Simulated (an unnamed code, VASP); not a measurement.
**LiCl: VASP beside the unnamed code**

File INCAR:

```
  PREC = Accurate
  ENCUT = 750
  EDIFF = 1E-6
  ISMEAR = 0
  SIGMA = 0.02
  LREAL = F
  LASPH = T
  NELM = 120
  ALGO = Normal
  ISIF = 2
  LWAVE = F
  LCHARG = F
  GGA = PE
  NBANDS = 12
  GGA_COMPAT = F
```

KPOINTS

```
Automatic mesh
0
Gamma
  8 8 8
```

File POSCAR:

```
LiCl
1.0
    0.0000000000      2.5647600000      2.5647600000
    2.5647600000      0.0000000000      2.5647600000
    2.5647600000      2.5647600000      0.0000000000
Li Cl
1 1
Direct
    0.0000000000      0.0000000000      0.0000000000
    0.5292425022      0.5292425022      0.4707574978
```

Input for the unnamed code:

```yaml
crystal:
  lattice:
    - [0.0, 2.56476, 2.56476]
    - [2.56476, 0.0, 2.56476]
    - [2.56476, 2.56476, 0.0]
  atoms:
    - { symbol: Li, position: [0.0, 0.0, 0.0] }
    - { symbol: Cl, position: [0.5292425022, 0.5292425022, 0.4707574978] }
basis:
  ecutwfc: 420
kpoints:
  mp_grid: { grid: [8, 8, 8] }
hamiltonian:
  xc: pbe
scf:
  occupations: { method: gaussian, width: 0.02 }
output:
  forces: true
  stress: true
  eigenvalues: true
  populations: true
```

Change from the starting cell: one atom moved.

Alike in both runs: task single point; functional PBE; k mesh 8 × 8 × 8; occupations gaussian, width 0.02 eV; no spin polarisation.

|  | VASP | unnamed code |
| --- | --- | --- |
| version | VASP 6.6.1 | unnamed code |
| potentials or method | VASP PAW PBE potentials, release 64 (Li_sv, Cl) | scalar-relativistic, plane waves, PAW |
| plane-wave cutoff (eV) | 750 | 420 |
| valence electrons in the cell | 10 | 10 |

```tsv
	VASP	unnamed code	unnamed code less VASP
gap on the k mesh at the Fermi level (eV)	6.32	6.32	-0.005
least direct gap on the mesh (eV)	6.32	6.32	-0.005
pressure (GPa)	0.6	0.7	+0.09
traceless stress, the component that is largest in VASP (GPa)	0.64	0.64	0.000
rms of the force components (eV/Å)	0.070	0.070	+0.0004
```

Atom by atom the forces differ by 0.000 eV/Å (rms over components).

Time and hardware:

|  | VASP | unnamed code |
| --- | --- | --- |
| wall time | not given | 6.4 s |
| run on | 1 core | 1 thread |
| processor | Intel Xeon 8259CL | not recorded |
| launch command | `mpirun -np 1 vasp_std > vasp.out` | `dft run input.yaml --threads 1 --pin off --max-ram 1331MiB --backend cpu --events-out ev --progress --plain --runs-dir out` |

Each run was timed once on a shared host, so it is rough. A run may also have computed things that aren't shown. The unnamed code was a development build.
